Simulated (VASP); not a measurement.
A run of VASP 6.6.1 is set up as follows.

File INCAR:

```
PREC = Accurate
ENCUT = 520
EDIFF = 1E-6
ISMEAR = 0
SIGMA = 0.05
LREAL = Auto
LASPH = T
NELM = 100
ALGO = Normal
ISIF = 2
LWAVE = F
LCHARG = T
LDIPOL = T
IDIPOL = 3
DIPOL = 0.5 0.5 0.289
GGA = CA
LELF = T
LVHAR = T
LVACPOTAV = T
NBANDS = 108
LUSENCCL = F
```

Contents of KPOINTS:

```
Automatic mesh
0
Gamma
  4 4 1
```

The input POSCAR:

```
HC20
1.0
    7.2015518731      0.0000000000      0.0000000000
   -3.3194130427      7.7907812636      0.0000000000
    0.0000000000      0.0000000000     22.7916832250
C H
40 2
Direct
    0.2501129010      0.1667043003      0.1755026147
    0.2501129010      0.6667043003      0.1755026147
    0.7501129009      0.1667043003      0.1755026147
    0.7501129009      0.6667043003      0.1755026147
    0.2498870990      0.3332956997      0.1755026147
    0.2498870990      0.8332956997      0.1755026147
    0.7498870990      0.3332956997      0.1755026147
    0.7498870990      0.8332956997      0.1755026147
    0.2501129010      0.4167043003      0.2291325538
    0.2501129010      0.9167043003      0.2291325538
    0.7501129009      0.4167043003      0.2291325538
    0.7501129009      0.9167043003      0.2291325538
    0.2498870990      0.0832956997      0.2291325538
    0.2498870991      0.5832956997      0.2291325538
    0.7498870990      0.0832956997      0.2291325538
    0.7498870990      0.5832956997      0.2291325538
    0.2500458055      0.1676520614      0.2827258575
    0.2500458055      0.6676520614      0.2827258575
    0.7500458055      0.1676520614      0.2827258575
    0.7500458055      0.6676520614      0.2827258575
    0.2499541945      0.3323479386      0.2827258575
    0.2499541945      0.8323479386      0.2827258575
    0.7499541945      0.3323479386      0.2827258575
    0.7499541945      0.8323479386      0.2827258575
    0.2500622594      0.4183368654      0.3365410697
    0.2500622594      0.9183368654      0.3365410697
    0.7500622594      0.4183368654      0.3365410697
    0.7500622594      0.9183368654      0.3365410697
    0.2499377406      0.0816631346      0.3365410697
    0.2499377406      0.5816631346      0.3365410697
    0.7499377406      0.0816631346      0.3365410697
    0.7499377406      0.5816631346      0.3365410697
    0.2501903787      0.1771682769      0.3857408485
    0.2501903787      0.6771682769      0.3857408485
    0.7501903787      0.1771682769      0.3857408485
    0.7501903787      0.6771682769      0.3857408485
    0.2498096213      0.3228317231      0.3857408485
    0.2498096213      0.8228317231      0.3857408485
    0.7498096213      0.3228317231      0.3857408485
    0.7498096213      0.8228317231      0.3857408485
    0.9998096213      0.2844540147      0.4335653110
    0.9998096213      0.3612094315      0.4335653110
```

Potentials or basis: VASP PAW LDA potentials, release 64 (C, H).

Command:

```bash
$ cat potpaw_LDA.64/C/POTCAR potpaw_LDA.64/H/POTCAR > POTCAR
$ mpirun -np 1 vasp_std > vasp.out
```

**Question.** Estimate the largest force.

**Answer.** 6.943 eV/Å.

**Question.** Predict the band gap on the k mesh.

**Answer.** 0.02 eV (least direct gap 0.04 eV).

Forces in eV/Å, atoms in the order of the input:
```
C   -2.635  6.305  1.117
C   -2.732  6.279  1.143
C   -2.677  6.275  1.097
C   -2.678  6.272  1.123
C    2.615 -6.316  1.137
C    2.746 -6.256  1.117
C    2.676 -6.278  1.088
C    2.671 -6.278  1.131
C   -0.139  0.385 -1.208
C   -0.182  0.382 -1.210
C   -0.147  0.386 -1.152
C   -0.181  0.382 -1.219
C    0.128 -0.373 -1.186
C    0.176 -0.387 -1.199
C    0.180 -0.368 -1.164
C    0.159 -0.397 -1.213
C    0.003 -0.101 -0.047
C   -0.017 -0.010 -0.011
C    0.032  0.103 -0.083
C    0.010 -0.024  0.038
C   -0.001  0.049  0.020
C   -0.010 -0.013  0.020
C    0.110 -0.045 -0.089
C   -0.012  0.024  0.048
C    0.004  0.018 -0.032
C    0.001  0.031  0.022
C    0.001 -0.059  0.153
C   -0.021 -0.088  0.005
C    0.049  0.230 -0.031
C    0.054 -0.046  0.008
C   -0.006  0.066  0.145
C   -0.062  0.025  0.013
C    0.232 -0.615  0.183
C    0.055 -0.162  0.118
C   -0.767 -0.913 -0.618
C    0.089 -0.202  0.052
C    0.086  0.241 -0.182
C   -0.097  0.138  0.020
C   -1.191  0.151 -0.640
C   -0.079  0.210  0.047
H    2.941 -4.503  0.690
H   -1.385  5.482  0.747
```

Timing: the LDA single point behind this (42 atoms in its input) took 4.7 min on one NVIDIA H100 GPU, with one MPI rank of AMD EPYC 7R13 (Zen 3). The host and GPU were shared, so the time is rough.
